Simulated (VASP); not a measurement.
A run of VASP 6.6.1:

INCAR

```
  PREC = Accurate
  ENCUT = 520
  EDIFF = 1E-6
  ISMEAR = 0
  SIGMA = 0.05
  LREAL = False
  LASPH = True
  NELM = 100
  ALGO = Normal
  ISIF = 2
  LWAVE = False
  LCHARG = False
  GGA = PE
  IVDW = 12
  NBANDS = 31
```

KPOINTS

```
Automatic mesh
0
Gamma
  7 11 3
```

POSCAR

```
C
1.0
    0.0000000000      1.4231463890     -3.3609366400
   -2.4649618524      0.0000000000      0.0000000000
   -0.8216539508      9.2574305735      2.7033001462
C
10
Direct
    0.4154686865      1.1035810032      0.8892569905
    0.7552111522      0.3772075114      0.0683774659
    0.9202755358      0.8088008843      0.2735973470
    0.0853399193      0.2403942573      0.4788172282
    0.2504043029      0.6719876302      0.6840371093
    0.8098532314      0.8543858616      0.1368424153
   -0.0250823850      0.2859792345      0.3420622965
    0.1399819985      0.7175726075      0.5472821776
    0.3050463821      0.1491659804      0.7525020588
    0.4701107657      0.5807593534      0.9577219399
```

Potentials or basis: VASP PAW PBE potentials, release 64 (C).

Run with:

```console
$ cat potpaw_PBE.64/C/POTCAR > POTCAR
$ mpirun -np 1 vasp_std > vasp.out
```

Hardware: 1 thread of Intel Xeon 8259CL (shared host).

Task: How long does it take, and how much memory?

Result: Wall time 6.1 min on 1 thread of Intel Xeon 8259CL (shared host), peak memory 0.33 GiB. Counts: scf iterations 14, k points 116.
